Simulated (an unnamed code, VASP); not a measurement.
# Two plane-wave programs on CuMo7

Contents of INCAR:

```
PREC = Accurate
ENCUT = 600
EDIFF = 1E-6
ISMEAR = 0
SIGMA = 0.2
LREAL = False
LASPH = True
NELM = 100
ALGO = Fast
ISIF = 3
LWAVE = False
LCHARG = False
GGA = PE
IBRION = 2
NSW = 36
EDIFFG = -0.08
```

KPOINTS

```
regular mesh
0
Gamma
  6 6 1
```

POSCAR

```
CuMo7
1.0
    1.5750000000     -2.2250000000      0.0000000000
    1.5750000000      2.2250000000      0.0000000000
    0.0000000000      0.0000000000     17.8000000000
Cu Mo
1 7
Direct
    0.0000000000      0.0000000000      0.0000000000
    0.5000000000      0.5000000000      0.3750000000
    0.0000000000      0.0000000000      0.5000000000
    0.5000000000      0.5000000000      0.6250000000
    0.5000000000      0.5000000000      0.8750000000
    0.5000000000      0.5000000000      0.1250000000
    0.0000000000      0.0000000000      0.7500000000
    0.0000000000      0.0000000000      0.2500000000
```

Input for the unnamed code:

```yaml
crystal:
  lattice:
    - [1.575, -2.225, 0.0]
    - [1.575, 2.225, 0.0]
    - [0.0, 0.0, 17.8]
  atoms:
    - { symbol: Cu, position: [0.0, 0.0, 0.0] }
    - { symbol: Mo, position: [0.5, 0.5, 0.375] }
    - { symbol: Mo, position: [0.0, 0.0, 0.5] }
    - { symbol: Mo, position: [0.5, 0.5, 0.625] }
    - { symbol: Mo, position: [0.5, 0.5, 0.875] }
    - { symbol: Mo, position: [0.5, 0.5, 0.125] }
    - { symbol: Mo, position: [0.0, 0.0, 0.75] }
    - { symbol: Mo, position: [0.0, 0.0, 0.25] }
basis:
  ecutwfc: 420
kpoints:
  mp_grid: { grid: [6, 6, 1] }
hamiltonian:
  xc: pbe
scf:
  occupations: { method: gaussian, width: 0.2 }
  lower_state_search: "off"
output:
  forces: true
  stress: true
  eigenvalues: true
relax:
  adjacent_minimum: "off"
  f_tol: 0.08
  max_steps: 16
  cell: { stress_tol: 0.8 }
```

Alike in both runs: task relaxation of cell and atoms; functional PBE; k mesh 6 × 6 × 1; occupations gaussian, width 0.2 eV; no spin polarisation.

```csv
,VASP,unnamed code
version,VASP 6.6.1,unnamed code
potentials or method,"VASP PAW PBE potentials, release 64 (Cu, Mo_sv)","scalar-relativistic, plane waves, PAW"
plane-wave cutoff (eV),600,420
valence electrons in the cell,109,117
```

```csv
,VASP,unnamed code,unnamed code less VASP
"gap on the k mesh at the Fermi level, each at its own relaxed structure (eV)",none,none,-
relaxed volume (Å³/atom),15.40,15.36,-0.040
relaxed length of the cell vector where the two differ most in proportion (Å),2.695,2.693,-0.0025
```

A gap of «none» marks a metal or a gap that the smearing closes. VASP's potentials hold 109 valence electrons a cell and the unnamed code's 117, so a difference there can come from the potentials and not from the codes.

The k mesh is coarse, so the values compare programs but aren't converged.

Cost of the runs:

- unnamed code: 45 s of wall time on 1 thread of an Intel Xeon at 2.7 GHz, started by `dft run input.yaml --threads 1 --pin off --max-ram 2560MiB --backend cpu --events-out ev --progress --plain --runs-dir out`.

Each run was timed once on a shared host, so it is rough. The unnamed code's time covers its whole relaxation, of 5 steps. The unnamed code was a development build. These times show the scale of the cost.
